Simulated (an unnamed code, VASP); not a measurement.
## Two plane-wave programs on Ta

```
CELL_PARAMETERS angstrom
-1.62636 1.62636 1.62636
1.62636 -1.62636 1.62636
1.62636 1.62636 -1.62636
ATOMIC_POSITIONS crystal
Ta 0.00000 0.00000 0.00000
```

Alike in both runs: functional LDA; k mesh 18 × 18 × 18; occupations gaussian, width 0.1 eV; no spin polarisation.

The unnamed code relaxed the structure, and its values are those at the end. VASP's run is a single point on that final structure, the one shown.

|  | VASP | unnamed code |
| --- | --- | --- |
| version | VASP 6.6.1 | unnamed code |
| potentials or method | VASP PAW LDA potentials, release 64 (Ta_pv), cutoff 500 eV | scalar-relativistic, plane waves, PAW |
| valence electrons in the cell | 11 | 13 |

|  | VASP | unnamed code | unnamed code less VASP |
| --- | --- | --- | --- |
| gap on the k mesh at the Fermi level (eV) | none | none | - |
| pressure (GPa) | 0.9 | 0.0 | -0.91 |

LDA's correlation is that of Perdew and Zunger in VASP and of Perdew and Wang (1992) in the unnamed code. A gap of «none» marks a metal or a gap that the smearing closes. VASP's potentials hold 11 valence electrons a cell and the unnamed code's 13, so a difference there can come from the potentials and not from the codes.

Spin-orbit coupling is off throughout.

Cost of the runs:

- unnamed code: 4.8 s of wall time on 2 threads of an AMD EPYC 7R13 (Zen 3), started by `dft run input.yaml --threads 2 --pin off --max-ram 32768MiB --backend cpu --events-out ev --progress --plain --runs-dir out`.

Each run was timed once on a host shared with other jobs, which can slow it. The unnamed code's time covers its whole relaxation, of 5 steps. The unnamed code was a development build.
